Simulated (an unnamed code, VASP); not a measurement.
**SrSiH6: VASP beside the unnamed code**

POSCAR

```
SrSiH6
1.0
    3.3143785050      0.0000000000      0.0000000000
    0.0000000000      3.3143785050      0.0000000000
    0.0000000000      0.0000000000      6.1455961763
Sr Si H
1 1 6
Direct
    0.0000000000      0.0000000000      0.0000000000
    0.0000000000      0.0000000000      0.5000000000
    0.5000000000      0.5000000000      0.0000000000
    0.5000000000      0.5000000000      0.5000000000
    0.5000000000      0.0000000000      0.3418659393
    0.5000000000      0.0000000000      0.6581340607
    0.0000000000      0.5000000000      0.3418659393
    0.0000000000      0.5000000000      0.6581340607
```

Contents of INCAR.step1:

```
PREC = Accurate ; ENCUT = 520
ISMEAR = -1 ; SIGMA = 0.03
LREAL = F ; LASPH = T
NELM = 80 ; NBANDS = 20
GGA = PE ; ALGO = Normal
EDIFF = 1E-4 ; LWAVE = T
LCHARG = F
```

Contents of INCAR.step2:

```
PREC = Accurate ; ENCUT = 520
EDIFF = 1E-7 ; ISMEAR = -1
SIGMA = 0.03 ; LREAL = F
LASPH = T ; NELM = 80
ALGO = Normal ; ISIF = 2
LWAVE = F ; LCHARG = F
METAGGA = R2SCAN ; LMIXTAU = T
LUSE_VDW = T ; IVDW_NL = 2
BPARAM = 11.95 ; CPARAM = 0.0093
NBANDS = 20 ; ISTART = 1
```

Contents of KPOINTS:

```
regular mesh
0
Gamma
  8 8 6
```

Input for the unnamed code:

```yaml
crystal:
  lattice:
    - [3.314378505, 0.0, 0.0]
    - [0.0, 3.314378505, 0.0]
    - [0.0, 0.0, 6.1455961763]
  atoms:
    - { symbol: Sr, position: [0.0, 0.0, 0.0] }
    - { symbol: Si, position: [0.0, 0.0, 0.5] }
    - { symbol: H, position: [0.5, 0.5, 0.0] }
    - { symbol: H, position: [0.5, 0.5, 0.5] }
    - { symbol: H, position: [0.5, 0.0, 0.3418659393] }
    - { symbol: H, position: [0.5, 0.0, 0.6581340607] }
    - { symbol: H, position: [0.0, 0.5, 0.3418659393] }
    - { symbol: H, position: [0.0, 0.5, 0.6581340607] }
kpoints:
  mp_grid: { grid: [8, 8, 6] }
  band_path:
    path:
      - [0.0, 0.0, 0.0]
      - [0.0, 0.5, 0.0]
      - [0.5, 0.5, 0.0]
      - [0.0, 0.0, 0.5]
      - [0.0, 0.5, 0.5]
      - [0.5, 0.5, 0.5]
    npoints: 1
hamiltonian:
  xc: r2scan
  dispersion: rvv10
scf:
  occupations: { method: fermi_dirac, width: 0.03 }
  n_extra_bands: 6
output:
  forces: true
  stress: true
  eigenvalues: true
```

Alike in both runs: task single point; functional r2SCAN; dispersion rVV10; k mesh 8 × 8 × 6; occupations fermi-dirac, width 0.03 eV; no spin polarisation.

|  | VASP | unnamed code |
| --- | --- | --- |
| version | VASP 6.6.1 | unnamed code |
| potentials or method | VASP PAW PBE potentials, release 64 (Sr_sv, Si, H) | plane waves, PAW |
| plane-wave cutoff (eV) | 520 | 500 |
| valence electrons in the cell | 20 | 20 |

|  | VASP | unnamed code | unnamed code less VASP |
| --- | --- | --- | --- |
| pressure (GPa) | 0.1 | -0.1 | -0.14 |
| traceless stress, the component that is largest in VASP (GPa) | -0.07 | 0.00 | +0.070 |
| rms of the force components (eV/Å) | 0.003 | 0.004 | +0.0015 |

VASP's potentials were made for PBE, not for r2SCAN. Atom by atom the forces differ by 0.002 eV/Å (rms over components).

Run times:

|  | VASP | unnamed code |
| --- | --- | --- |
| wall time | not given | 4.6 s |
| run on | 1 core | 4 threads |
| processor | AMD EPYC 7R32 (Zen 2) | Arm Neoverse V2 |
| launch command | `mpirun -np 1 vasp_std > vasp.out` | `dft run input.yaml --threads 4 --pin off --max-ram 4608MiB --backend cpu --events-out ev --progress --plain --runs-dir out` |

Each run was timed once on a shared host, so it is rough. A time includes anything else that the run computed. The unnamed code was a development build.
